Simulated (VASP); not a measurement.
Input of a VASP 6.6.1 run:

INCAR

```
PREC = Accurate
ENCUT = 400
EDIFF = 1E-8
ISMEAR = -1
SIGMA = 0.02
LREAL = False
LASPH = True
NELM = 120
ALGO = Normal
ISIF = 2
LWAVE = False
LCHARG = False
LDIPOL = True
IDIPOL = 3
DIPOL = 0.5 0.5 0.500
GGA = PE
LEFG = True
NBANDS = 11
GGA_COMPAT = False
NELMDL = -8
```

KPOINTS

```
regular mesh
0
Gamma
  14 14 1
```

File POSCAR:

```
Pt
1.0
    2.5218313502      0.0000000000      0.0000000000
    0.0000000000      2.5218313502      0.0000000000
    0.0000000000      0.0000000000     16.0000000000
Pt
1
Direct
    0.0000000000      0.0000000000      0.5000000000
```

Potentials or basis: VASP PAW PBE potentials, release 64 (Pt).

Run with:

```console
$ cat potpaw_PBE.64/Pt/POTCAR > POTCAR
$ mpirun -np 1 vasp_std > vasp.out
```

**Question.** What does it give for the band gap on the k mesh?

**Answer.** Zero (bands 5 and 6 overlap by 3.74 eV).

Electric field gradients, principal values (V/Å²):
| atom | least | middle | greatest (by size) |
| --- | --- | --- | --- |
| 1 Pt | -70.768 | -70.768 | 141.536 |

Caveat: without QUAD_EFG the Cq values of the log hold for a quadrupole moment of 1 mb, not for the nuclei; spin-orbit coupling is left out, which moves the levels of the heavy elements.

Run time: the VASP run behind this took 17 s on one MPI rank of Intel Xeon 8481C. The host was shared with other jobs, which can slow a run.
